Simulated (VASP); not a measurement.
# Cu (Fm-3m) in VASP: notebook

Cu is run at these levels: LDA; tasks: relaxation of cell and atoms, single point.

Program: VASP 6.6.1. These are calculated values, not measurements. Logs are shortened: lines on timing, memory, paths and dates and some standing lists are left out, and cuts for length are marked.

### 1 The cell of the first run

The structure is cubic, space group Fm-3m (No. 225). The conventional cell has a = 3.630 Å, b = 3.630 Å, c = 3.630 Å, α = 90.00°, β = 90.00°, γ = 90.00°. Cu (site symmetry m-3m) has 12 Cu at 2.57 Å within 3.4 Å.

### 2 Relaxation of cell and atoms, LDA

Contents of INCAR:

```
PREC     = Accurate       # precision mode
ENCUT    = 600            # plane-wave cutoff, eV
EDIFF    = 1E-7           # SCF threshold, eV
ISMEAR   = 0              # smearing method
SIGMA    = 0.1            # smearing width, eV
LREAL    = F              # projectors in reciprocal space
LASPH    = T              # aspherical terms in the spheres
NELM     = 120            # most SCF steps
ALGO     = Normal         # electronic algorithm
ISIF     = 3              # what is computed and relaxed
LWAVE    = F              # write WAVECAR
LCHARG   = F              # write CHGCAR
IBRION   = 2              # ionic algorithm
NSW      = 70             # ionic steps
EDIFFG   = -0.005         # ionic threshold
GGA_COMPAT= F            
NELMIN   = 4
```

Contents of KPOINTS:

```
regular mesh
0
Gamma
  20 20 20
```

Contents of POSCAR:

```
Cu
1.0
    0.0000000000      1.8148741495      1.8148741495
    1.8148741495      0.0000000000      1.8148741495
    1.8148741495      1.8148741495      0.0000000000
Cu
1
Direct
    0.0000000000      0.0000000000      0.0000000000
```

Potentials or basis: VASP PAW LDA potentials, release 64 (Cu).

Run with:

```console
cat potpaw_LDA.64/Cu/POTCAR > POTCAR
mpirun -np 1 vasp_std > vasp.out
```

OUTCAR:

```text
PREC = Accurate
   ENCUT = 600
   EDIFF = 1E-7
   ISMEAR = 0
   LREAL = F
   LASPH = T
   NELM = 120
   ISIF = 3
   IBRION = 2
   NSW = 70
   EDIFFG = -0.005
   NELMIN = 4

 ion  position               nearest neighbor table
   1  0.000  0.000  0.000-

  LATTYP: Found a face centered cubic cell.
 ALAT       =     3.6297482990

  Lattice vectors:

 A1 = (   0.0000000000,   1.8148741495,   1.8148741495)
 A2 = (   1.8148741495,   0.0000000000,   1.8148741495)
 A3 = (   1.8148741495,   1.8148741495,   0.0000000000)

Analysis of symmetry for initial positions (statically):
=====================================================================
 Subroutine PRICEL returns:
 Original cell was already a primitive cell.

 Routine SETGRP: Setting up the symmetry group for a
 face centered cubic supercell.

 Subroutine GETGRP returns: Found 48 space group operations
 (whereof 48 operations were pure point group operations)
 out of a pool of 48 trial point group operations.

The static configuration has the point symmetry O_h .

Analysis of symmetry for dynamics (positions and initial velocities):
=====================================================================
 Subroutine PRICEL returns:
 Original cell was already a primitive cell.

 Routine SETGRP: Setting up the symmetry group for a
 face centered cubic supercell.

 Subroutine GETGRP returns: Found 48 space group operations
 (whereof 48 operations were pure point group operations)
 out of a pool of 48 trial point group operations.

The dynamic configuration has the point symmetry O_h .

 Subroutine INISYM returns: Found 48 space group operations
 (whereof 48 operations are pure point group operations),
 and found     1 'primitive' translations

----------------------------------------------------------------------------------------

                                     Primitive cell

  volume of cell :      11.9555

  direct lattice vectors                    reciprocal lattice vectors
     0.000000000  1.814874150  1.814874150    -0.275501197  0.275501197  0.275501197
     1.814874150  0.000000000  1.814874150     0.275501197 -0.275501197  0.275501197
     1.814874150  1.814874150  0.000000000     0.275501197  0.275501197 -0.275501197

  length of vectors
     2.566619636  2.566619636  2.566619636     0.477182070  0.477182070  0.477182070

  position of ions in fractional coordinates (direct lattice)
     0.000000000  0.000000000  0.000000000

  ion indices of the primitive-cell ions
   primitive index   ion index
                 1           1

----------------------------------------------------------------------------------------

 KPOINTS: regular mesh

Automatic generation of k-mesh.
 Grid dimensions read from file:
 generate k-points for:   20   20   20

 Generating k-lattice:

  Cartesian coordinates                     Fractional coordinates (reciprocal lattice)
    -0.013775060  0.013775060  0.013775060     0.050000000  0.000000000  0.000000000
     0.013775060 -0.013775060  0.013775060     0.000000000  0.050000000  0.000000000
     0.013775060  0.013775060 -0.013775060     0.000000000  0.000000000  0.050000000

  Length of vectors
     0.023859104  0.023859104  0.023859104

  Shift w.r.t. Gamma in fractional coordinates (k-lattice)
     0.000000000  0.000000000  0.000000000

 Subroutine IBZKPT returns following result:
 ===========================================

 Found    256 irreducible k-points:

 Following reciprocal coordinates:
            Coordinates               Weight
  0.000000  0.000000  0.000000      1.000000
  0.050000  0.000000  0.000000      8.000000
  0.100000  0.000000  0.000000      8.000000
  0.150000  0.000000  0.000000      8.000000
  0.200000  0.000000  0.000000      8.000000
  0.250000  0.000000  0.000000      8.000000
[... 16 lines left out ...]
 -0.400000  0.050000  0.000000     24.000000
 -0.350000  0.050000  0.000000     24.000000
 [... further k-points ...]
   k-points           NKPTS =    256   k-points in BZ     NKDIM =    256   number of bands    NBANDS=      9
   number of dos      NEDOS =    301   number of ions     NIONS =      1
   total plane-waves  NPLWV =  13824
   dimension x,y,z NGX =    24 NGY =   24 NGZ =   24
   dimension x,y,z NGXF=    48 NGYF=   48 NGZF=   48
   ions per type =               1
   NGX,Y,Z   is equivalent  to a cutoff of  15.55, 15.55, 15.55 a.u.
   NGXF,Y,Z  is equivalent  to a cutoff of  31.09, 31.09, 31.09 a.u.
 SYSTEM =  unknown system
   PREC   = accura    normal or accurate (medium, high low for compatibility)
   ISTART =      0    job   : 0-new  1-cont  2-samecut
   ICHARG =      2    charge: 1-file 2-atom 10-const
   ISPIN  =      1    spin polarized calculation?
   LNONCOLLINEAR =      F non collinear calculations
   LSORBIT =      F    spin-orbit coupling
   LASPH  =      T    aspherical Exc in radial PAW
   ENCUT  =  600.0 eV  44.10 Ry    6.64 a.u.   5.13  5.13  5.13*2*pi/ulx,y,z
   NELM   =    120;   NELMIN=  4; NELMDL= -5     # of ELM steps
   EDIFF  = 0.1E-06   stopping-criterion for ELM
   LREAL  =      F    real-space projection
   EDIFFG = -.5E-02   stopping-criterion for IOM
   NSW    =     70    number of steps for IOM
   IBRION =      2    ionic relax: 0-MD 1-quasi-New 2-CG
   NFREE  =      1    steps in history (QN), initial steepest desc. (CG)
   ISIF   =      3    stress and relaxation
   ISYM   =      2    0-nonsym 1-usesym 2-fastsym
   POTIM  = 0.5000    time-step for ionic-motion
   TEBEG  =    0.0;   TEEND  =   0.0 temperature during run
   PSTRESS=    0.0 pullay stress
   NELECT =      11.0000    total number of electrons
   NUPDOWN=      -1.0000    fix difference up-down
   EMIN   =  10.00;   EMAX   =-10.00  energy-range for DOS
   EFERMI =   0.00;   METHOD = LEGACY
   ISMEAR =     0;   SIGMA  =   0.10  broadening in eV -4-tet -1-fermi 0-gaus
   EFERMI_NEDOS =   21; number of points for ismear=-14 and -15
   IALGO  =     38    algorithm
   IMIX   =      4    mixing-type and parameters
     AMIX     =   0.40;   BMIX     =  1.00
     AMIX_MAG =   1.60;   BMIX_MAG =  1.00
  volume/ion in A,a.u.               =      11.96        80.68
  Fermi-wavevector in a.u.,A,eV,Ry     =   1.592267  3.008948 34.495041  2.535314
  Thomas-Fermi vector in A             =   2.690679
   LORBIT       =      0    0 simple, 1 ext, 2 COOP (PROOUT), +10 PAW based schemes
   GGA     = CA    functional components
   LHFCALC =     F    Hartree Fock is set to
   AEXX    =    0.0000 exact exchange contribution
   IVDW    =     0    specifies the selected vdW correction
   LEPSILON=     F    determine dielectric tensor
   LRPA    =     F    only Hartree local field effects (RPA)
 conjugate gradient relaxation of ions
 non-spin polarized calculation
 Gauss-broadening in eV      SIGMA  =   0.10
  energy-cutoff  :      600.00
  volume of cell :       11.96
 maximum number of plane-waves:       415
 NGX is ok and might be reduce to    24

--------------------------------------- Ionic step        1  -------------------------------------------

 number of electron      10.9999998 magnetization

 Free energy of the ion-electron system (eV)
  ---------------------------------------------------
  ext. energy  EPLUGINS =         0.00000000
  ---------------------------------------------------
  free energy    TOTEN  =        -4.66408964 eV

  energy without entropy =       -4.66274321  energy(sigma->0) =       -4.66341642

------------------------ aborting loop because EDIFF is reached ----------------------------------------

  FORCE on cell =-STRESS in cart. coord.  units (eV):
  Direction    XX          YY          ZZ          XY          YZ          ZX
  --------------------------------------------------------------------------------------
  -------------------------------------------------------------------------------------
  Total       -0.9773606     -0.9773606     -0.9773606     -0.0000000      0.0000000      0.0000000
  in kB     -130.9772503   -130.9772503   -130.9772503     -0.0000000      0.0000000      0.0000000
  external PRESSURE =    -130.9772503 kB  Pullay stress =       0.0000000 kB
[... 55 lines left out ...]
  energy  without entropy=       -4.6876954330  energy(sigma->0) =       -4.68830663

--------------------------------------- Ionic step        3  -------------------------------------------

 number of electron      11.0000003 magnetization

 Free energy of the ion-electron system (eV)
  ---------------------------------------------------
  ext. energy  EPLUGINS =         0.00000000
  ---------------------------------------------------
  free energy    TOTEN  =        -4.70969091 eV

  energy without entropy =       -4.70844000  energy(sigma->0) =       -4.70906546

 E-fermi :   8.3096     XC(G=0): -13.5550

 val. band max:        8.2534432953   @ k =   0.4500   0.3000   0.0000
 cond. band min:       8.3186984824   @ k =   0.5000   0.2500   0.1000
 fundamental gap:      0.0652551871
 Fermi energy:         8.3095841943

 k-point     1 :       0.0000    0.0000    0.0000
  band No.  band energies     occupation
      1      -1.6094      2.00000
      2       5.0183      2.00000
      3       5.0183      2.00000
      4       5.0183      2.00000
      5       5.9612      2.00000
      6       5.9612      2.00000
      7      31.6189      0.00000
      8      34.6994      0.00000
      9      34.6994      0.00000
[... 265 lines left out ...]
 k-point    24 :      -0.3500    0.0500    0.0000
  band No.  band energies     occupation
      1       2.3303      2.00000
      2       5.0518      2.00000
      3       5.0973      2.00000
      4       5.2381      2.00000
      5       6.3124      2.00000
      6       6.6270      2.00000
      7      16.0682      0.00000
      8      28.9930      0.00000
      9      31.3824      0.00000

 [... further k-points ...]

------------------------ aborting loop because EDIFF is reached ----------------------------------------

  FORCE on cell =-STRESS in cart. coord.  units (eV):
  Direction    XX          YY          ZZ          XY          YZ          ZX
  --------------------------------------------------------------------------------------
  -------------------------------------------------------------------------------------
  Total       -0.0047843     -0.0047843     -0.0047843     -0.0000000      0.0000000      0.0000000
  in kB       -0.7005572     -0.7005572     -0.7005572     -0.0000000      0.0000000      0.0000000
  external PRESSURE =      -0.7005572 kB  Pullay stress =       0.0000000 kB
[... 16 lines left out ...]
  FREE ENERGIE OF THE ION-ELECTRON SYSTEM (eV)
  ---------------------------------------------------
  free  energy   TOTEN  =        -4.7096909129 eV

  energy  without entropy=       -4.7084399981  energy(sigma->0) =       -4.70906546

 reached required accuracy - stopping structural energy minimisation
```

It took 50 s on 1 thread of Intel Xeon 8481C, shared host; peak memory 0.17 GiB.

Results:

- Free energy: -4.7097 eV
- Relaxed volume: 10.94 Å³/atom
- Relaxed cell: a = 2.492 Å, b = 2.492 Å, c = 2.492 Å, α = 60.00°, β = 60.00°, γ = 60.00°
- Space group after relaxing (to 0.1 Å): Fm-3m (No. 225)
- Energy gained by relaxing: 45.6 meV/atom
- Ionic steps: 3
- Pressure after relaxing: -0.1 GPa
- Band gap on the k mesh: zero (an odd number of electrons rules out a gap without spin polarisation)

Step by step:
| step | energy change (eV) | largest force (eV/Å) | pressure (GPa) | volume (Å³) |
| --- | --- | --- | --- | --- |
| 1 | 0.0000 | 0.0000 | -13.10 | 11.96 |
| 2 | -0.0248 | 0.0000 | 11.85 | 10.34 |
| 3 | -0.0456 | 0.0000 | -0.07 | 10.94 |

Final structure:
```
CELL_PARAMETERS angstrom
0.00000 1.76205 1.76205
1.76205 0.00000 1.76205
1.76205 1.76205 0.00000
ATOMIC_POSITIONS crystal
Cu 0.00000 0.00000 0.00000
```

Levels at points of the mesh, in eV from the Fermi level:
```tsv
k point	band 2	band 3	band 4	band 5	band 6	band 7	band 8	band 9
(0.00, 0.00, 0.00)	-3.29	-3.29	-3.29	-2.35	-2.35	23.31	26.39	26.39
(0.50, 0.00, 0.00)	-3.32	-3.32	-1.71	-1.71	-1.18	4.15	21.79	23.15
(0.50, 0.50, 0.00)	-4.86	-1.72	-1.55	-1.55	1.46	7.69	13.63	13.63
```

### 3 Single point, LDA

This run uses another cell than the first one, of 10.89 Å³/atom.

Contents of INCAR:

```
SYSTEM = Cu
ALGO = Normal
EDIFF = 1E-6
ENCUT = 600
GGA_COMPAT = .False.
ISIF = 2
ISMEAR = 0
LASPH = .True.
LCHARG = .True.
LELF = .True.
LREAL = .False.
LVHAR = .True.
LWAVE = .False.
NBANDS = 12
NELM = 120
PREC = Accurate
SIGMA = 0.1
```

Contents of KPOINTS:

```
k-points
0
Gamma
  20 20 20
  0 0 0
```

Contents of POSCAR:

```
Cu
1.0
    0.0000000000      1.7590291959      1.7590291959
    1.7590291959      0.0000000000      1.7590291959
    1.7590291959      1.7590291959      0.0000000000
Cu
1
Direct
    0.0000000000      0.0000000000      0.0000000000
```

Potentials or basis: VASP PAW LDA potentials, release 64 (Cu).

Run with:

```console
cat potpaw_LDA.64/Cu/POTCAR > POTCAR
mpirun -np 1 vasp_std > vasp.out
```

Run time: 32 s. Hardware: 1 thread of Intel Xeon (Emerald Rapids), shared host; peak memory 0.15 GiB.

It converged, with:

```yaml
Free_energy: -4.7091 eV
Pressure: 1.0 GPa
Band_gap_on_the_k_mesh: zero (an odd number of electrons rules out a gap without spin polarisation)
```

Levels at points of the mesh, in eV from the Fermi level:
```csv
k point,band 3,band 4,band 5,band 6,band 7,band 8,band 9,band 10
"(0.00, 0.00, 0.00)",-3.31,-3.31,-2.36,-2.36,23.35,26.47,26.47,26.47
"(0.50, 0.00, 0.00)",-3.34,-1.72,-1.72,-1.20,4.18,21.83,23.23,23.23
"(0.50, 0.50, 0.00)",-1.73,-1.56,-1.56,1.45,7.73,13.67,13.67,18.52
```

The gap in the log of VASP goes by the Fermi energy; the results here count the filled bands.